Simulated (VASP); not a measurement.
# Al2Cu in VASP: further runs, part 2 of 2

VASP 6.6.1. Earlier steps stand in the parts before.

## (4) Relaxation of cell and atoms, PBE

Input file INCAR:

```
  ALGO = Fast
  EDIFF = 1E-7
  EDIFFG = -0.01
  ENCUT = 600
  GGA = PE
  IBRION = 2
  ISIF = 3
  ISMEAR = 0
  LASPH = T
  LCHARG = F
  LREAL = F
  LWAVE = F
  NELM = 100
  NSW = 100
  PREC = Accurate
  SIGMA = 0.1
```

Input file KPOINTS:

```
k-points
0
Gamma
  12 12 10
```

Input file POSCAR:

```
Al2Cu
1.0
    5.4480517470      0.0000000000      0.0000000000
   -2.7240258735      4.7181512141      0.0000000000
    0.0000000000      0.0000000000      4.0430088298
Al Cu
4 2
Direct
    0.5000000000      0.0000000000      0.5000000000
    0.0000000000      0.5000000000      0.5000000000
    0.5000000000      0.5000000000      0.5000000000
    0.0000000000      0.0000000000      0.5000000000
    0.3333333333      0.6666666667      0.0000000000
    0.6666666667      0.3333333333      0.0000000000
```

Potentials or basis: VASP PAW PBE potentials, release 64 (Al, Cu).

Command:

```
> cat potpaw_PBE.64/Al/POTCAR potpaw_PBE.64/Cu/POTCAR > POTCAR
> mpirun -np 1 vasp_std > vasp.out
```

OUTCAR:

```text
EDIFF = 1E-7
   EDIFFG = -0.01
   ENCUT = 600
   GGA = PE
   IBRION = 2
   ISIF = 3
   ISMEAR = 0
   LASPH = T
   LREAL = F
   NELM = 100
   NSW = 100
   PREC = Accurate

 ion  position               nearest neighbor table
   1  0.500  0.000  0.500-   5 2.56   6 2.56   5 2.56   6 2.56   4 2.72   4 2.72   2 2.72   3 2.72
                             3 2.72   2 2.72
   2  0.000  0.500  0.500-   5 2.56   6 2.56   5 2.56   6 2.56   3 2.72   3 2.72   4 2.72   4 2.72
                             1 2.72   1 2.72
   3  0.500  0.500  0.500-   5 2.56   6 2.56   5 2.56   6 2.56   2 2.72   2 2.72   4 2.72   1 2.72
                             1 2.72   4 2.72
   4  0.000  0.000  0.500-   1 2.72   1 2.72   3 2.72   2 2.72   2 2.72   3 2.72
   5  0.333  0.667  0.000-   2 2.56   2 2.56   1 2.56   1 2.56   3 2.56   3 2.56
   6  0.667  0.333  0.000-   2 2.56   2 2.56   1 2.56   1 2.56   3 2.56   3 2.56

  LATTYP: Found a hexagonal cell.
 ALAT       =     5.4480517470
 C/A-ratio  =     0.7421017673

  Lattice vectors:

 A1 = (   5.4480517470,   0.0000000000,   0.0000000000)
 A2 = (  -2.7240258735,   4.7181512141,   0.0000000000)
 A3 = (   0.0000000000,   0.0000000000,   4.0430088298)

Analysis of symmetry for initial positions (statically):
=====================================================================
 Subroutine PRICEL returns:
 Original cell was already a primitive cell.

 Routine SETGRP: Setting up the symmetry group for a
 hexagonal supercell.

 Subroutine GETGRP returns: Found 24 space group operations
 (whereof 24 operations were pure point group operations)
 out of a pool of 24 trial point group operations.

The static configuration has the point symmetry D_6h.

Analysis of symmetry for dynamics (positions and initial velocities):
=====================================================================
 Subroutine PRICEL returns:
 Original cell was already a primitive cell.

 Routine SETGRP: Setting up the symmetry group for a
 hexagonal supercell.

 Subroutine GETGRP returns: Found 24 space group operations
 (whereof 24 operations were pure point group operations)
[... 141 lines left out ...]
 conjugate gradient relaxation of ions
 non-spin polarized calculation
 RMM-DIIS sequential band-by-band and
 Gauss-broadening in eV      SIGMA  =   0.10
  energy-cutoff  :      600.00
  volume of cell :      103.92
 maximum number of plane-waves:      3497
 NGX is ok and might be reduce to    48

--------------------------------------- Ionic step        1  -------------------------------------------

 number of electron      34.0000014 magnetization

 Free energy of the ion-electron system (eV)
  ---------------------------------------------------
  ext. energy  EPLUGINS =         0.00000000
  ---------------------------------------------------
  free energy    TOTEN  =       -21.58519335 eV

  energy without entropy =      -21.57086029  energy(sigma->0) =      -21.57802682

------------------------ aborting loop because EDIFF is reached ----------------------------------------

  FORCE on cell =-STRESS in cart. coord.  units (eV):
  Direction    XX          YY          ZZ          XY          YZ          ZX
  --------------------------------------------------------------------------------------
  -------------------------------------------------------------------------------------
  Total        0.4138907      0.4138907      0.0783946      0.0000000      0.0000000     -0.0000000
  in kB        6.3808489      6.3808489      1.2085892      0.0000000      0.0000000     -0.0000000
  external PRESSURE =       4.6567623 kB  Pullay stress =       0.0000000 kB
[... 187 lines left out ...]
--------------------------------------- Ionic step        6  -------------------------------------------

 number of electron      34.0000014 magnetization

 Free energy of the ion-electron system (eV)
  ---------------------------------------------------
  ext. energy  EPLUGINS =         0.00000000
  ---------------------------------------------------
  free energy    TOTEN  =       -21.58641350 eV

  energy without entropy =      -21.57210043  energy(sigma->0) =      -21.57925697

 E-fermi :   6.1657     XC(G=0): -10.0461

 val. band max:        6.1410922547   @ k =   0.3333   0.2500   0.2000
 cond. band min:       6.1678653588   @ k =   0.2500   0.0833   0.4000
 fundamental gap:      0.0267731041
 Fermi energy:         6.1656618799

 k-point     1 :       0.0000    0.0000    0.0000
  band No.  band energies     occupation
      1      -3.8998      2.00000
      2       0.6799      2.00000
      3       2.1244      2.00000
      4       2.2792      2.00000
      5       2.2792      2.00000
      6       2.2904      2.00000
[... 565 lines left out ...]
     20       9.0933      0.00000
     21       9.3441      0.00000

 [... further k-points ...]

------------------------ aborting loop because EDIFF is reached ----------------------------------------

  FORCE on cell =-STRESS in cart. coord.  units (eV):
  Direction    XX          YY          ZZ          XY          YZ          ZX
  --------------------------------------------------------------------------------------
  -------------------------------------------------------------------------------------
  Total       -0.0080629     -0.0080629     -0.0276754      0.0000000     -0.0000000     -0.0000000
  in kB       -0.1236481     -0.1236481     -0.4244137      0.0000000     -0.0000000     -0.0000000
  external PRESSURE =      -0.2239033 kB  Pullay stress =       0.0000000 kB
[... 21 lines left out ...]
  FREE ENERGIE OF THE ION-ELECTRON SYSTEM (eV)
  ---------------------------------------------------
  free  energy   TOTEN  =       -21.5864135005 eV

  energy  without entropy=      -21.5721004336  energy(sigma->0) =      -21.57925697

 reached required accuracy - stopping structural energy minimisation
```

OSZICAR:

```text
N       E                     dE             d eps       ncg     rms          rms(c)
DAV:   1     0.204135917637E+03    0.20414E+03   -0.15175E+04  4788   0.194E+03
DAV:   2    -0.127001944648E+02   -0.21684E+03   -0.21039E+03  4788   0.343E+02
[... 70 lines left out ...]
DAV:   1    -0.215866045952E+02   -0.24749E-03   -0.66231E-03  7419   0.846E-01    0.102E-01
RMM:   2    -0.215864813440E+02    0.12325E-03   -0.55844E-04  4835   0.389E-01    0.571E-02
RMM:   3    -0.215864354359E+02    0.45908E-04   -0.24160E-04  4856   0.270E-01    0.419E-02
RMM:   4    -0.215864114342E+02    0.24002E-04   -0.98026E-05  5023   0.125E-01    0.545E-03
RMM:   5    -0.215864131155E+02   -0.16814E-05   -0.32058E-05  5819   0.500E-02    0.262E-03
RMM:   6    -0.215864134638E+02   -0.34829E-06   -0.44489E-06  5594   0.166E-02    0.222E-03
RMM:   7    -0.215864135005E+02   -0.36657E-07   -0.67295E-07  3660   0.633E-03
   6 F= -.21586414E+02 E0= -.21579257E+02  d E =-.258066E-03
```

Run time: 21 min. Hardware: 1 thread of Intel Xeon Platinum 8259CL at 2.50GHz (Skylake/Cascade Lake), shared host; peak memory 0.46 GiB.

Results:

| Property | Result |
| --- | --- |
| Free energy | -21.5864 eV |
| Relaxed volume | 17.41 Å³/atom |
| Relaxed cell | a = 5.467 Å, b = 5.467 Å, c = 4.036 Å, α = 90.00°, β = 90.00°, γ = 120.00° |
| Space group after relaxing (to 0.1 Å) | P6/mmm (No. 191) |
| Energy gained by relaxing | 0.2 meV/atom |
| Ionic steps | 6 |
| Pressure after relaxing | 0.0 GPa |
| Band gap on the k mesh | zero (bands 17 and 18 overlap by 3.28 eV) |

The path:
```
step  energy change (eV)  largest force (eV/Å)  pressure (GPa)  volume (Å³)
   1              0.0000                0.0000            0.47       103.92
   2             -0.0009                0.0000           -0.18       104.68
   3             -0.0010                0.0000           -0.04       104.51
   4             -0.0010                0.0000           -0.08       104.56
   5             -0.0012                0.0000           -0.04       104.51
   6             -0.0012                0.0000           -0.02       104.48
```

Final structure:
```yaml
crystal:
  lattice:
    - [5.46734, 0.00000, 0.00000]
    - [-2.73367, 4.73485, 0.00000]
    - [0.00000, 0.00000, 4.03582]
  atoms:
    - { symbol: Al, position: [0.50000, 0.00000, 0.50000] }
    - { symbol: Al, position: [0.00000, 0.50000, 0.50000] }
    - { symbol: Al, position: [0.50000, 0.50000, 0.50000] }
    - { symbol: Al, position: [0.00000, 0.00000, 0.50000] }
    - { symbol: Cu, position: [0.33333, 0.66667, 0.00000] }
    - { symbol: Cu, position: [0.66667, 0.33333, 0.00000] }
```

## (5) The runs side by side

| task | cell | k mesh | cutoff (eV) | gap on the mesh (eV) | pressure (GPa) |
| --- | --- | --- | --- | --- | --- |
| single point | a = 5.448, b = 5.448, c = 4.043 Å, angles 90.0, 90.0, 120.0°, 6 atoms, atomic positions A | 6 × 6 × 4 | 520 | none | 0.4 |
| single point | a = 5.467, b = 5.467, c = 4.028 Å, angles 90.0, 90.0, 120.0°, 6 atoms, atomic positions B | 12 × 12 × 10 | 520 | none | 0.1 |
| relaxation of cell and atoms | relaxed from a = 5.448, b = 5.448, c = 4.043 Å, angles 90.0, 90.0, 120.0°, 6 atoms, atomic positions B | 12 × 12 × 10 | 600 | none | 0.0 |

Alike in all rows: level PBE; potentials or basis VASP PAW PBE potentials, release 64 (Al, Cu); no spin polarisation; smearing gaussian 0.1 eV.

Caveats: some runs use coarse meshes.

Total energies depend on the potentials used, so only differences within one code and one set of settings carry meaning.

The gap in the log of VASP goes by the Fermi energy; the results here count the filled bands.